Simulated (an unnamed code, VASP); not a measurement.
**Cu: VASP beside the unnamed code**

The input INCAR:

```
PREC = Accurate ; ENCUT = 820
EDIFF = 1E-6 ; ISMEAR = 0
SIGMA = 0.15 ; LREAL = False
LASPH = True ; NELM = 120
ALGO = Normal ; ISIF = 2
LWAVE = False ; LCHARG = False
GGA = PE ; NBANDS = 26
GGA_COMPAT = False
```

The input KPOINTS:

```
Automatic mesh
0
Gamma
  21 21 10
```

File POSCAR:

```
Cu
1.0
    2.5672412656      0.0000000000      0.0000000000
   -1.2836206328      2.2232961536      0.0000000000
    0.0000000000      0.0000000000      4.1920560930
Cu
2
Direct
    0.3504250734      0.7008501468      0.2500000000
    0.6495749266      0.2991498532      0.7500000000
```

Input for the unnamed code:

```yaml
crystal:
  lattice:
    - [2.5672412656, 0.0, 0.0]
    - [-1.2836206328, 2.2232961536, 0.0]
    - [0.0, 0.0, 4.192056093]
  atoms:
    - { symbol: Cu, position: [0.3504250734, 0.7008501468, 0.25] }
    - { symbol: Cu, position: [0.6495749266, 0.2991498532, 0.75] }
basis:
  ecutwfc: 520.0
kpoints:
  mp_grid: { grid: [21, 21, 10] }
hamiltonian:
  xc: pbe
  pseudopotentials: { kind: paw, paw: { folder: soft_1 } }
scf:
  occupations: { method: gaussian, width: 0.15 }
output:
  forces: true
  stress: true
  eigenvalues: true
```

Change from the starting cell: mode 5 frozen in at +0.076 Å and mode 6 at +0.000 Å (largest displacements).

Alike in both runs: task single point; functional PBE; k mesh 21 × 21 × 10; occupations gaussian, width 0.15 eV; no spin polarisation.

|  | VASP | unnamed code |
| --- | --- | --- |
| version | VASP 6.6.1 | unnamed code |
| potentials or method | VASP PAW PBE potentials, release 64 (Cu_sv_GW) | scalar-relativistic, plane waves, PAW |
| plane-wave cutoff (eV) | 820 | 520 |
| valence electrons in the cell | 38 | 38 |

|  | VASP | unnamed code | unnamed code less VASP |
| --- | --- | --- | --- |
| gap on the k mesh at the Fermi level (eV) | none | none | - |
| pressure (GPa) | -1.5 | 0.2 | +1.71 |
| traceless stress, the component that is largest in VASP (GPa) | -2.19 | -2.18 | +0.017 |
| rms of the force components (eV/Å) | 0.139 | 0.138 | -0.0009 |

Atom by atom the forces differ by 0.001 eV/Å (rms over components). A gap of «none» marks a metal or a gap that the smearing closes. With one functional, cell and mesh, what is left measures potentials, basis and numerics.

Run times:

- unnamed code: 51 s of wall time on 1 thread of an Arm Neoverse N1, started by `dft run input.yaml --threads 1 --pin off --max-ram 2048MiB --backend cpu --events-out ev --progress --plain --runs-dir out`.

Each time is that of a single run on a shared host, so it is rough. A time includes anything else that the run computed. The unnamed code was a development build.
